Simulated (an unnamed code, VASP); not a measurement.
# Two plane-wave programs on AlRu

```
Ru Al
1.0
     2.92824    0.00000    0.00000
     0.00000    2.92824    0.00000
     0.00000    0.00000    2.92824
Ru Al
1 1
Direct
  0.00000 0.00000 0.00000
  0.50000 0.50000 0.50000
```

Alike in both runs: task relaxation of cell and atoms; functional PBE; k mesh 15 × 15 × 15; occupations fermi-dirac, width 0.1 eV; no spin polarisation.

|  | VASP | unnamed code |
| --- | --- | --- |
| version | VASP 6.6.1 | unnamed code |
| potentials or method | VASP PAW PBE potentials, release 64 (Ru_pv, Al) | PAW with the unnamed code's default frozen-core files, scalar-relativistic |
| plane-wave cutoff (eV) | 600 | 420 |
| valence electrons in the cell | 17 | 19 |

```tsv
	VASP	unnamed code	unnamed code less VASP
relaxed volume (Å³/atom)	13.56	13.56	-0.001
relaxed length of the cell vector where the two differ most in proportion (Å)	3.004	3.004	-0.0001
```

VASP's potentials hold 17 valence electrons a cell and the unnamed code's 19, so a difference there can come from the potentials and not from the codes.

How long it took:

- unnamed code: 9.4 s of wall time on 1 thread of an Intel Xeon Platinum 8488C (Sapphire Rapids), started by `dft run input.yaml --threads 1 --pin off --max-ram 3584MiB --backend cpu --events-out ev --progress --plain --runs-dir out`.

Each time is that of a single run on a shared host, so it is rough. The unnamed code's time covers its whole relaxation, of 5 steps. The unnamed code was a development build.
